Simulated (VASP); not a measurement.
# Tm2GeF2 (I4/mcm) in VASP: relaxation of cell and atoms with PBE

Aim: the relaxation of cell and atoms of Tm2GeF2 with PBE.

Everything below comes from runs of VASP 6.6.1. Logs are shortened: lines on timing, memory, paths and dates and some standing lists are left out, and cuts for length are marked.

## (1) The cell of the first run

Symmetry: I4/mcm, No. 140, tetragonal system. The conventional cell has a = 7.193 Å, b = 7.193 Å, c = 8.505 Å, α = 90.00°, β = 90.00°, γ = 90.00°. Tm (site symmetry m2m) has 2 Ge at 2.36 to 2.72 Å and 2 F at 2.55 Å within 3.1 Å. Ge (site symmetry mmm) has 4 Tm at 2.36 to 2.72 Å within 3.1 Å. F (site symmetry 4/m) has 2 F at 2.13 Å and 4 Tm at 2.55 Å within 2.8 Å. F (site symmetry 422) has 2 F at 2.13 Å within 2.8 Å.

The cell was generated, and may not be a known phase.

## (2) Relaxation of cell and atoms, PBE

The input, INCAR:

```
  PREC = Accurate
  ENCUT = 600
  EDIFF = 1E-7
  ISMEAR = 0
  SIGMA = 0.15
  LREAL = False
  LASPH = True
  NELM = 200
  ALGO = Normal
  ISIF = 3
  LWAVE = False
  LCHARG = False
  GGA = PE
  IBRION = 2
  NSW = 36
  EDIFFG = -0.08
  GGA_COMPAT = False
  NELMIN = 4
  LMAXMIX = 6
```

The input, KPOINTS:

```
regular mesh
0
Gamma
  3 3 3
```

The input, POSCAR:

```
Tm2GeF2
1.0
   -3.5964557100      3.5964557100      4.2525508900
    3.5964557100     -3.5964557100      4.2525508900
    3.5964557100      3.5964557100     -4.2525508900
Tm Ge F
4 2 4
Direct
    0.2677033900      0.7677033900      0.0354067800
    0.7322966100      0.2322966100      0.9645932200
    0.2322966100      0.2677033900      0.5000000000
    0.7677033900      0.7322966100      0.5000000000
    0.0000000000      0.5000000000      0.5000000000
    0.5000000000      0.0000000000      0.5000000000
    0.5000000000      0.5000000000      0.0000000000
    0.0000000000      0.0000000000      0.0000000000
    0.2500000000      0.2500000000      0.0000000000
    0.7500000000      0.7500000000      0.0000000000
```

Potentials or basis: VASP PAW PBE potentials, release 64 (Tm_3, Ge_d, F), 4f in core.

Command:

```console
$ cat potpaw_PBE.64/Tm_3/POTCAR potpaw_PBE.64/Ge_d/POTCAR potpaw_PBE.64/F/POTCAR > POTCAR
$ mpirun -np 1 vasp_std > vasp.out
```

OUTCAR:

```text
PREC = Accurate
   ENCUT = 600
   EDIFF = 1E-7
   ISMEAR = 0
   LREAL = False
   LASPH = True
   NELM = 200
   ISIF = 3
   GGA = PE
   IBRION = 2
   NSW = 36
   EDIFFG = -0.08
   NELMIN = 4

 ion  position               nearest neighbor table
   1  0.268  0.768  0.035-   6 2.36   7 2.55   8 2.55   5 2.72   3 3.61   4 3.61   3 3.61   4 3.61

   2  0.732  0.232  0.965-   6 2.36   7 2.55   8 2.55   5 2.72   3 3.61   4 3.61   4 3.61   3 3.61

   3  0.232  0.268  0.500-   5 2.36   7 2.55   8 2.55   6 2.72   1 3.61   2 3.61   1 3.61   2 3.61

   4  0.768  0.732  0.500-   5 2.36   8 2.55   7 2.55   6 2.72   1 3.61   2 3.61   2 3.61   1 3.61

   5  0.000  0.500  0.500-   3 2.36   4 2.36   1 2.72   2 2.72
   6  0.500  0.000  0.500-   1 2.36   2 2.36   3 2.72   4 2.72
   7  0.500  0.500  0.000-   1 2.55   2 2.55   4 2.55   3 2.55
   8  0.000  0.000  0.000-   1 2.55   2 2.55   3 2.55   4 2.55
   9  0.250  0.250  0.000-
  10  0.750  0.750  0.000-

  LATTYP: Found a body centered tetragonal cell.
 ALAT       =     7.1929114200
 C/A-ratio  =     1.1824282663

  Lattice vectors:

 A1 = (  -3.5964557100,   3.5964557100,   4.2525508900)
 A2 = (   3.5964557100,  -3.5964557100,   4.2525508900)
 A3 = (   3.5964557100,   3.5964557100,  -4.2525508900)

Analysis of symmetry for initial positions (statically):
=====================================================================
 Subroutine PRICEL returns:
 Original cell was already a primitive cell.

 Routine SETGRP: Setting up the symmetry group for a
 body centered tetragonal supercell.

 Subroutine GETGRP returns: Found 16 space group operations
 (whereof  8 operations were pure point group operations)
 out of a pool of 16 trial point group operations.

The static configuration has the point symmetry C_4h.
 The point group associated with its full space group is D_4h.

Analysis of symmetry for dynamics (positions and initial velocities):
=====================================================================
 Subroutine PRICEL returns:
 Original cell was already a primitive cell.

 Routine SETGRP: Setting up the symmetry group for a
 body centered tetragonal supercell.

 Subroutine GETGRP returns: Found 16 space group operations
 (whereof  8 operations were pure point group operations)
 out of a pool of 16 trial point group operations.

The dynamic configuration has the point symmetry C_4h.
 The point group associated with its full space group is D_4h.

 Subroutine INISYM returns: Found 16 space group operations
 (whereof  8 operations are pure point group operations),
[... 83 lines left out ...]
 SYSTEM =  unknown system
   PREC   = accura    normal or accurate (medium, high low for compatibility)
   ISTART =      0    job   : 0-new  1-cont  2-samecut
   ICHARG =      2    charge: 1-file 2-atom 10-const
   ISPIN  =      1    spin polarized calculation?
   LNONCOLLINEAR =      F non collinear calculations
   LSORBIT =      F    spin-orbit coupling
   LASPH  =      T    aspherical Exc in radial PAW
   ENCUT  =  600.0 eV  44.10 Ry    6.64 a.u.  13.24 13.24 13.24*2*pi/ulx,y,z
   NELM   =    200;   NELMIN=  4; NELMDL= -5     # of ELM steps
   EDIFF  = 0.1E-06   stopping-criterion for ELM
   LREAL  =      F    real-space projection
   EDIFFG = -.8E-01   stopping-criterion for IOM
   NSW    =     36    number of steps for IOM
   IBRION =      2    ionic relax: 0-MD 1-quasi-New 2-CG
   NFREE  =      1    steps in history (QN), initial steepest desc. (CG)
   ISIF   =      3    stress and relaxation
   ISYM   =      2    0-nonsym 1-usesym 2-fastsym
   POTIM  = 0.5000    time-step for ionic-motion
   TEBEG  =    0.0;   TEEND  =   0.0 temperature during run
   PSTRESS=    0.0 pullay stress
   NELECT =      92.0000    total number of electrons
   NUPDOWN=      -1.0000    fix difference up-down
   EMIN   =  10.00;   EMAX   =-10.00  energy-range for DOS
   EFERMI =   0.00;   METHOD = LEGACY
   ISMEAR =     0;   SIGMA  =   0.15  broadening in eV -4-tet -1-fermi 0-gaus
   EFERMI_NEDOS =   21; number of points for ismear=-14 and -15
   IALGO  =     38    algorithm
   IMIX   =      4    mixing-type and parameters
     AMIX     =   0.40;   BMIX     =  1.00
     AMIX_MAG =   1.60;   BMIX_MAG =  1.00
  volume/ion in A,a.u.               =      22.00       148.48
  Fermi-wavevector in a.u.,A,eV,Ry     =   1.224196  2.313396 20.390467  1.498657
  Thomas-Fermi vector in A             =   2.359280
   LORBIT       =      0    0 simple, 1 ext, 2 COOP (PROOUT), +10 PAW based schemes
   GGA     = PE    functional components
   LHFCALC =     F    Hartree Fock is set to
   AEXX    =    0.0000 exact exchange contribution
   IVDW    =     0    specifies the selected vdW correction
   LEPSILON=     F    determine dielectric tensor
   LRPA    =     F    only Hartree local field effects (RPA)
 conjugate gradient relaxation of ions
 non-spin polarized calculation
 Gauss-broadening in eV      SIGMA  =   0.15
  energy-cutoff  :      600.00
  volume of cell :      220.02
 maximum number of plane-waves:      7389
 NGX is ok and might be reduce to    54
   NGX = 27   NGY = 27   NGZ = 27

--------------------------------------- Ionic step        1  -------------------------------------------

 number of electron      92.0000024 magnetization

 Free energy of the ion-electron system (eV)
  ---------------------------------------------------
  ext. energy  EPLUGINS =         0.00000000
  ---------------------------------------------------
  free energy    TOTEN  =       -44.33348855 eV

  energy without entropy =      -44.31989677  energy(sigma->0) =      -44.32669266

------------------------ aborting loop because EDIFF is reached ----------------------------------------

  FORCE on cell =-STRESS in cart. coord.  units (eV):
  Direction    XX          YY          ZZ          XY          YZ          ZX
  --------------------------------------------------------------------------------------
  -------------------------------------------------------------------------------------
  Total        8.4480936      8.4480936     17.3906200      0.0000000      0.0000000      0.0000000
  in kB       61.5191544     61.5191544    126.6387762      0.0000000      0.0000000      0.0000000
  external PRESSURE =      83.2256950 kB  Pullay stress =       0.0000000 kB
[... 295 lines left out ...]
--------------------------------------- Ionic step        8  -------------------------------------------

 number of electron      92.0000056 magnetization

 Free energy of the ion-electron system (eV)
  ---------------------------------------------------
  ext. energy  EPLUGINS =         0.00000000
  ---------------------------------------------------
  free energy    TOTEN  =       -46.95427089 eV

  energy without entropy =      -46.92047566  energy(sigma->0) =      -46.93737327

 E-fermi :   1.8153     XC(G=0):  -8.3846

 val. band max:        1.2482419234   @ k =  -0.3333  -0.3333   0.3333
 cond. band min:       1.8850438241   @ k =  -0.3333   0.3333   0.0000
 fundamental gap:      0.6368019007
 Fermi energy:         1.8152862933

 k-point     1 :       0.0000    0.0000    0.0000
  band No.  band energies     occupation
      1     -25.2213      2.00000
      2     -25.1169      2.00000
      3     -25.1063      2.00000
      4     -25.1063      2.00000
      5     -25.0821      2.00000
      6     -24.9489      2.00000
[... 374 lines left out ...]
  FREE ENERGIE OF THE ION-ELECTRON SYSTEM (eV)
  ---------------------------------------------------
  free  energy   TOTEN  =       -46.9542708907 eV

  energy  without entropy=      -46.9204756553  energy(sigma->0) =      -46.93737327

 reached required accuracy - stopping structural energy minimisation
```

OSZICAR:

```text
N       E                     dE             d eps       ncg     rms          rms(c)
DAV:   1     0.141032664072E+04    0.14103E+04   -0.41721E+04   790   0.286E+03
DAV:   2     0.309541871481E+03   -0.11008E+04   -0.10767E+04   668   0.980E+02
DAV:   3     0.303861267496E+01   -0.30650E+03   -0.29631E+03   975   0.276E+02
[... 104 lines left out ...]
DAV:   6    -0.469542731442E+02    0.97849E-05   -0.90545E-05   835   0.530E-02    0.148E-02
DAV:   7    -0.469542705976E+02    0.25466E-05   -0.22402E-05   920   0.286E-02    0.667E-03
DAV:   8    -0.469542706946E+02   -0.97001E-07   -0.17714E-06   946   0.861E-03    0.445E-03
DAV:   9    -0.469542709674E+02   -0.27284E-06   -0.71862E-07   680   0.470E-03    0.225E-03
DAV:  10    -0.469542708907E+02    0.76720E-07   -0.69689E-07   706   0.417E-03
   8 F= -.46954271E+02 E0= -.46937373E+02  d E =-.227782E-02
```

CONTCAR:

```text
Tm2GeF2
   1.00000000000000
    -3.6500456707956026    3.6500456707956026    4.9015341526943468
     3.6500456707956026   -3.6500456707956026    4.9015341526943468
     3.6500456707956026    3.6500456707956026   -4.9015341526943468
  Tm              Ge              F
     4     2     4
Direct
     0.2501571953923734    0.7501571953923735    0.0003143907847469
     0.7498428046076265    0.2498428046076266    0.9996856092152533
     0.2498428046076266    0.2501571953923734    0.5000000000000000
     0.7501571953923735    0.7498428046076265    0.5000000000000000
     0.0000000000000000    0.5000000000000000    0.5000000000000000
     0.5000000000000000    1.0000000000000000    0.5000000000000000
     0.5000000000000000    0.5000000000000000    0.0000000000000000
     0.0000000000000000    1.0000000000000000    0.0000000000000000
     0.2500000000000000    0.2500000000000000    0.0000000000000000
     0.7500000000000000    0.7500000000000000    0.0000000000000000

  0.00000000E+00  0.00000000E+00  0.00000000E+00
  0.00000000E+00  0.00000000E+00  0.00000000E+00
  0.00000000E+00  0.00000000E+00  0.00000000E+00
  0.00000000E+00  0.00000000E+00  0.00000000E+00
  0.00000000E+00  0.00000000E+00  0.00000000E+00
  0.00000000E+00  0.00000000E+00  0.00000000E+00
  0.00000000E+00  0.00000000E+00  0.00000000E+00
  0.00000000E+00  0.00000000E+00  0.00000000E+00
  0.00000000E+00  0.00000000E+00  0.00000000E+00
  0.00000000E+00  0.00000000E+00  0.00000000E+00
```

Run time: 10 min. Hardware: 1 thread of AMD EPYC 9R45 (Zen 5), shared host; peak memory 0.44 GiB.

What came out:

```
Free energy                           : -46.9543 eV
Relaxed volume                        : 26.12 Å³/atom
Relaxed cell                          : a = 7.118 Å, b = 7.118 Å, c = 7.118 Å, α = 118.30°, β = 118.30°, γ = 92.96°
Space group after relaxing (to 0.1 Å) : P4/mmm (No. 123)
Energy gained by relaxing             : 262.1 meV/atom
Ionic steps                           : 8
Pressure after relaxing               : 0.0 GPa
Largest force after relaxing          : 0.031 eV/Å
Band gap on the k mesh                : zero (bands 46 and 47 overlap by 0.11 eV)
```

Forces on the atoms (eV/Å):
```
Tm  -0.022 -0.022  0.000
Tm   0.022  0.022  0.000
Tm  -0.022  0.022  0.000
Tm   0.022 -0.022  0.000
Ge   0.000  0.000  0.000
Ge   0.000  0.000  0.000
F    0.000  0.000  0.000
F    0.000  0.000  0.000
F    0.000  0.000  0.000
F    0.000  0.000  0.000
```

The path:
```
step  energy change (eV)  largest force (eV/Å)  pressure (GPa)  volume (Å³)
   1              0.0000                4.1945            8.32       220.02
   2             -2.1777                0.3532           -2.08       258.31
   3             -2.2008                0.0301           -1.51       254.11
   4             -2.5424                0.5911            1.54       250.92
   5             -2.5508                0.5032            1.09       251.38
   6             -2.6117                0.0856            0.43       257.05
   7             -2.6185                0.1101            0.15       259.83
   8             -2.6208                0.0315           -0.01       261.21
```

Final structure:
```xyz
10
Lattice="-3.6500 3.6500 4.9015 3.6500 -3.6500 4.9015 3.6500 3.6500 -4.9015" Properties=species:S:1:pos:R:3 pbc="T T T"
Tm    1.8262   -1.8239    4.9015
Tm    1.8239    5.4739    0.0000
Tm    1.8262    1.8239    0.0000
Tm    1.8239    1.8262    4.9015
Ge    3.6500    0.0000    0.0000
Ge    3.6500    0.0000    4.9015
F     0.0000    0.0000    4.9015
F     3.6500   -3.6500    4.9015
F     0.0000    0.0000    2.4508
F     0.0000    0.0000    7.3523
```

Caveat: the k points lie up to 0.36 Å⁻¹ apart in the final cell; the volume moved by over 15 % at a fixed basis, so the end points are rough; spin-orbit coupling is left out, which moves the levels of the heavy elements; the 4f electrons are frozen in the core, so they carry no moment and show no levels; the run has no spin polarisation. Spin polarisation is off, so any magnetic state and its effect on volume and gap are missing.

The gap in the log of VASP goes by the Fermi energy; the results here count the filled bands.